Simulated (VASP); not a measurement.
# HfC4 (P-43m) in VASP: relaxation of cell and atoms with PBE

Aim: the relaxation of cell and atoms of HfC4 with PBE.

Program: VASP 6.6.1. These are calculated values, not measurements. Logs are shortened: lines on timing, memory, paths and dates and some standing lists are left out, and cuts for length are marked.

### Step 1. The cell of the first run

The structure is cubic, space group P-43m (No. 215). The conventional cell has a = 4.261 Å, b = 4.261 Å, c = 4.261 Å, α = 90.00°, β = 90.00°, γ = 90.00°. Hf (site symmetry -43m) has 4 C at 1.85 Å within 2.4 Å. Within 2.4 Å of C (site symmetry 3m) lie 1 Hf at 1.85 Å.

The cell was generated, and may not be a known phase.

### Step 2. Relaxation of cell and atoms, PBE

Contents of INCAR:

```
SYSTEM = HfC4
  ALGO = Normal
  EDIFF = 1E-7
  EDIFFG = -0.08
  ENCUT = 600
  GGA = PE
  GGA_COMPAT = .FALSE.
  IBRION = 2
  ISIF = 3
  ISMEAR = 0
  LASPH = .TRUE.
  LCHARG = .FALSE.
  LREAL = .FALSE.
  LWAVE = .FALSE.
  NELM = 120
  NELMIN = 4
  NSW = 36
  PREC = Accurate
  SIGMA = 0.2
```

Contents of KPOINTS:

```
k-points
0
G
  4 4 4
  0 0 0
```

Contents of POSCAR:

```
HfC4
1.0
    4.2614460000      0.0000000000      0.0000000000
    0.0000000000      4.2614460000      0.0000000000
    0.0000000000      0.0000000000      4.2614460000
Hf C
1 4
Direct
    0.0000000000      0.0000000000      0.0000000000
    0.2500000000      0.2500000000      0.2500000000
    0.7500000000      0.7500000000      0.2500000000
    0.2500000000      0.7500000000      0.7500000000
    0.7500000000      0.2500000000      0.7500000000
```

Potentials or basis: VASP PAW PBE potentials, release 64 (Hf_pv, C).

Started as:

```sh
$ cat potpaw_PBE.64/Hf_pv/POTCAR potpaw_PBE.64/C/POTCAR > POTCAR
$ mpirun -np 1 vasp_std > vasp.out
```

OUTCAR:

```text
SYSTEM = HfC4
   EDIFF = 1E-7
   EDIFFG = -0.08
   ENCUT = 600
   GGA = PE
   IBRION = 2
   ISIF = 3
   ISMEAR = 0
   LASPH = .TRUE.
   LREAL = .FALSE.
   NELM = 120
   NELMIN = 4
   NSW = 36
   PREC = Accurate

 ion  position               nearest neighbor table
   1  0.000  0.000  0.000-   2 1.85   3 1.85   4 1.85   5 1.85
   2  0.250  0.250  0.250-   1 1.85
   3  0.750  0.750  0.250-   1 1.85
   4  0.250  0.750  0.750-   1 1.85
   5  0.750  0.250  0.750-   1 1.85

  LATTYP: Found a simple cubic cell.
 ALAT       =     4.2614460000

  Lattice vectors:

 A1 = (   4.2614460000,   0.0000000000,   0.0000000000)
 A2 = (   0.0000000000,   4.2614460000,   0.0000000000)
 A3 = (   0.0000000000,   0.0000000000,   4.2614460000)

Analysis of symmetry for initial positions (statically):
=====================================================================
 Subroutine PRICEL returns:
 Original cell was already a primitive cell.

 Routine SETGRP: Setting up the symmetry group for a
 simple cubic supercell.

 Subroutine GETGRP returns: Found 24 space group operations
 (whereof 24 operations were pure point group operations)
 out of a pool of 48 trial point group operations.

The static configuration has the point symmetry T_d .

Analysis of symmetry for dynamics (positions and initial velocities):
=====================================================================
 Subroutine PRICEL returns:
 Original cell was already a primitive cell.

 Routine SETGRP: Setting up the symmetry group for a
 simple cubic supercell.

 Subroutine GETGRP returns: Found 24 space group operations
 (whereof 24 operations were pure point group operations)
 out of a pool of 48 trial point group operations.

The dynamic configuration has the point symmetry T_d .

 Subroutine INISYM returns: Found 24 space group operations
 (whereof 24 operations are pure point group operations),
 and found     1 'primitive' translations

----------------------------------------------------------------------------------------

                                     Primitive cell

  volume of cell :      77.3875

  direct lattice vectors                    reciprocal lattice vectors
     4.261446000  0.000000000  0.000000000     0.234662131  0.000000000  0.000000000
     0.000000000  4.261446000  0.000000000     0.000000000  0.234662131  0.000000000
     0.000000000  0.000000000  4.261446000     0.000000000  0.000000000  0.234662131

  length of vectors
     4.261446000  4.261446000  4.261446000     0.234662131  0.234662131  0.234662131

[... 67 lines left out ...]
   LSORBIT =      F    spin-orbit coupling
   LASPH  =      T    aspherical Exc in radial PAW
   ENCUT  =  600.0 eV  44.10 Ry    6.64 a.u.   8.51  8.51  8.51*2*pi/ulx,y,z
   NELM   =    120;   NELMIN=  4; NELMDL= -5     # of ELM steps
   EDIFF  = 0.1E-06   stopping-criterion for ELM
   LREAL  =      F    real-space projection
   EDIFFG = -.8E-01   stopping-criterion for IOM
   NSW    =     36    number of steps for IOM
   IBRION =      2    ionic relax: 0-MD 1-quasi-New 2-CG
   NFREE  =      1    steps in history (QN), initial steepest desc. (CG)
   ISIF   =      3    stress and relaxation
   ISYM   =      2    0-nonsym 1-usesym 2-fastsym
   POTIM  = 0.5000    time-step for ionic-motion
   TEBEG  =    0.0;   TEEND  =   0.0 temperature during run
   PSTRESS=    0.0 pullay stress
   NELECT =      26.0000    total number of electrons
   NUPDOWN=      -1.0000    fix difference up-down
   EMIN   =  10.00;   EMAX   =-10.00  energy-range for DOS
   EFERMI =   0.00;   METHOD = LEGACY
   ISMEAR =     0;   SIGMA  =   0.20  broadening in eV -4-tet -1-fermi 0-gaus
   EFERMI_NEDOS =   21; number of points for ismear=-14 and -15
   IALGO  =     38    algorithm
   IMIX   =      4    mixing-type and parameters
     AMIX     =   0.40;   BMIX     =  1.00
     AMIX_MAG =   1.60;   BMIX_MAG =  1.00
  volume/ion in A,a.u.               =      15.48       104.45
  Fermi-wavevector in a.u.,A,eV,Ry     =   1.138087  2.150673 17.622851  1.295243
  Thomas-Fermi vector in A             =   2.274792
   LORBIT       =      0    0 simple, 1 ext, 2 COOP (PROOUT), +10 PAW based schemes
   GGA     = PE    functional components
   LHFCALC =     F    Hartree Fock is set to
   AEXX    =    0.0000 exact exchange contribution
   IVDW    =     0    specifies the selected vdW correction
   LEPSILON=     F    determine dielectric tensor
   LRPA    =     F    only Hartree local field effects (RPA)
 conjugate gradient relaxation of ions
 non-spin polarized calculation
 Gauss-broadening in eV      SIGMA  =   0.20
  energy-cutoff  :      600.00
  volume of cell :       77.39
 maximum number of plane-waves:      2612
 NGX is ok and might be reduce to    36

--------------------------------------- Ionic step        1  -------------------------------------------

 number of electron      25.9999998 magnetization

 Free energy of the ion-electron system (eV)
  ---------------------------------------------------
  ext. energy  EPLUGINS =         0.00000000
  ---------------------------------------------------
  free energy    TOTEN  =       -23.03344133 eV

  energy without entropy =      -22.88475782  energy(sigma->0) =      -22.95909958

------------------------ aborting loop because EDIFF is reached ----------------------------------------

  FORCE on cell =-STRESS in cart. coord.  units (eV):
  Direction    XX          YY          ZZ          XY          YZ          ZX
  --------------------------------------------------------------------------------------
  -------------------------------------------------------------------------------------
  Total        9.4178939      9.4178939      9.4178939     -0.0000000     -0.0000000     -0.0000000
  in kB      194.9815002    194.9815002    194.9815002     -0.0000000     -0.0000000     -0.0000000
  external PRESSURE =     194.9815002 kB  Pullay stress =       0.0000000 kB
[... 503 lines left out ...]
      4      -7.3925      2.00000
      5      -6.3590      2.00000
      6      -6.3590      2.00000
[... 9 lines left out ...]
     16       3.3896      0.00000
     17       5.1546      0.00000

[... ionic steps 4 to 10 ...]

--------------------------------------- Ionic step       11  -------------------------------------------

 number of electron      26.0000001 magnetization

------------------------ aborting loop because EDIFF is reached ----------------------------------------
[... 73 lines left out ...]
--------------------------------------- Ionic step       13  -------------------------------------------

 number of electron      26.0000001 magnetization

 Free energy of the ion-electron system (eV)
  ---------------------------------------------------
  ext. energy  EPLUGINS =         0.00000000
  ---------------------------------------------------
  free energy    TOTEN  =       -40.99856808 eV

  energy without entropy =      -40.97250523  energy(sigma->0) =      -40.98553665

 E-fermi :   6.0256     XC(G=0): -11.6788

 val. band max:        5.9244303752   @ k =   0.5000   0.2500   0.0000
 cond. band min:       6.4300541658   @ k =   0.2500   0.0000   0.0000
 fundamental gap:      0.5056237906
 Fermi energy:         6.0256256932
[... 230 lines left out ...]
  FREE ENERGIE OF THE ION-ELECTRON SYSTEM (eV)
  ---------------------------------------------------
  free  energy   TOTEN  =       -40.9985680753 eV

  energy  without entropy=      -40.9725052346  energy(sigma->0) =      -40.98553665

 reached required accuracy - stopping structural energy minimisation
```

OSZICAR:

```text
N       E                     dE             d eps       ncg     rms          rms(c)
DAV:   1     0.113706061805E+03    0.11371E+03   -0.14398E+04   340   0.153E+03
DAV:   2    -0.168649191026E+02   -0.13057E+03   -0.12901E+03   462   0.296E+02
DAV:   3    -0.234931182274E+02   -0.66282E+01   -0.64802E+01   403   0.547E+01
[... 162 lines left out ...]
DAV:   5    -0.409986426129E+02    0.24118E-03   -0.25279E-04   404   0.102E-01    0.541E-01
DAV:   6    -0.409985677786E+02    0.74834E-04   -0.32437E-04   399   0.926E-02    0.258E-02
DAV:   7    -0.409985677817E+02   -0.31025E-08   -0.11703E-05   352   0.257E-02    0.103E-02
DAV:   8    -0.409985681316E+02   -0.34995E-06   -0.13558E-06   402   0.811E-03    0.542E-03
DAV:   9    -0.409985680753E+02    0.56256E-07   -0.14212E-07   175   0.312E-03
  13 F= -.40998568E+02 E0= -.40985537E+02  d E =-.213177E-01
```

CONTCAR:

```text
HfC4
   1.00000000000000
     3.6949035804985289    0.0000000000000000   -0.0000000000000000
     0.0000000000000000    3.6949035804985289   -0.0000000000000000
     0.0000000000000000   -0.0000000000000000    3.6949035804985289
  Hf              C
     1     4
Direct
     0.0000000000000000    0.0000000000000000    0.0000000000000000
     0.3526628087945096    0.3526628087945096    0.3526628087945096
     0.6473371912054904    0.6473371912054904    0.3526628087945096
     0.3526628087945096    0.6473371912054904    0.6473371912054904
     0.6473371912054904    0.3526628087945096    0.6473371912054904

  0.00000000E+00  0.00000000E+00  0.00000000E+00
  0.00000000E+00  0.00000000E+00  0.00000000E+00
  0.00000000E+00  0.00000000E+00  0.00000000E+00
  0.00000000E+00  0.00000000E+00  0.00000000E+00
  0.00000000E+00  0.00000000E+00  0.00000000E+00
```

Wall time 2.5 min (1 thread of Intel Xeon 8481C, shared host); peak memory 0.22 GiB.

What came out:

* Free energy: -40.9986 eV
* Relaxed volume: 10.09 Å³/atom
* Relaxed cell: a = 3.695 Å, b = 3.695 Å, c = 3.695 Å, α = 90.00°, β = 90.00°, γ = 90.00°
* Space group after relaxing (to 0.1 Å): P-43m (No. 215)
* Pressure after relaxing: -0.1 GPa
* Band gap on the k mesh: zero (bands 13 and 14 overlap by 1.44 eV)

Final structure:
```cif
data_structure
_symmetry_space_group_name_H-M 'P 1'
_symmetry_Int_Tables_number 1
_cell_length_a 3.6949
_cell_length_b 3.6949
_cell_length_c 3.6949
_cell_angle_alpha 90.000
_cell_angle_beta 90.000
_cell_angle_gamma 90.000
_cell_volume 50.44
loop_
_atom_site_label
_atom_site_type_symbol
_atom_site_fract_x
_atom_site_fract_y
_atom_site_fract_z
_atom_site_occupancy
Hf1 Hf 0.00000 0.00000 0.00000 1
C1 C 0.35266 0.35266 0.35266 1
C2 C 0.64734 0.64734 0.35266 1
C3 C 0.35266 0.64734 0.64734 1
C4 C 0.64734 0.35266 0.64734 1
```

Caveat: the k points lie up to 0.43 Å⁻¹ apart in the final cell, too coarse for converged energies and pressures of a metal; the volume moved by over 15 % at a fixed basis, so the end points are rough; spin-orbit coupling is left out, which moves the levels of the heavy elements.

The gap in the log of VASP goes by the Fermi energy; the results here count the filled bands.